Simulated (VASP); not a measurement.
Wanted: the native input for a VASP 6.6.1 run.

| Item | Value |
| --- | --- |
| Task | single point |
| Functional | PBE |
| Potentials or basis | VASP PAW PBE potentials, release 64 (Sc_sv) |
| Cutoff | 500 eV |
| k mesh | 15 × 15 × 8 |
| Occupations | gaussian, width 0.1 eV |
| Spin | no spin polarisation |
| Dipole correction | no |
| Further INCAR settings | ALGO = Normal; EDIFF = 1e-06; NBANDS = 18 |

The structure of Sc lies in POSCAR:

```
Sc
1.0
    3.3194762619      0.0000000000      0.0000000000
   -1.6597381310      2.8747507701      0.0000000000
    0.0000000000      0.0000000000      5.1626480205
Sc
2
Direct
    0.3333333333      0.6666666667      0.2500000000
    0.6666666667      0.3333333333      0.7500000000
```

The input as run:

INCAR

```
SYSTEM = Sc
ALGO = Normal ; EDIFF = 1E-6
ENCUT = 500 ; GGA = PE
GGA_COMPAT = .FALSE. ; ISIF = 2
ISMEAR = 0 ; LASPH = .TRUE.
LCHARG = .FALSE. ; LREAL = .FALSE.
LWAVE = .FALSE. ; NBANDS = 18
NELM = 120 ; PREC = Accurate
SIGMA = 0.1
```

KPOINTS

```
k-points
0
G
  15 15 8
  0 0 0
```

Potentials or basis: VASP PAW PBE potentials, release 64 (Sc_sv).

Command:

```sh
$ cat potpaw_PBE.64/Sc_sv/POTCAR > POTCAR
$ mpirun -np 1 vasp_std > vasp.out
```

It gave:

```json
{
 "Pressure": "0.0 GPa",
 "Band gap on the k mesh": "zero (bands 11 and 12 overlap by 1.49 eV)"
}
```

It took 72 s on 1 thread of Intel(R) Xeon(R) Processor (Emerald Rapids), on a shared host, peak memory 0.22 GiB.
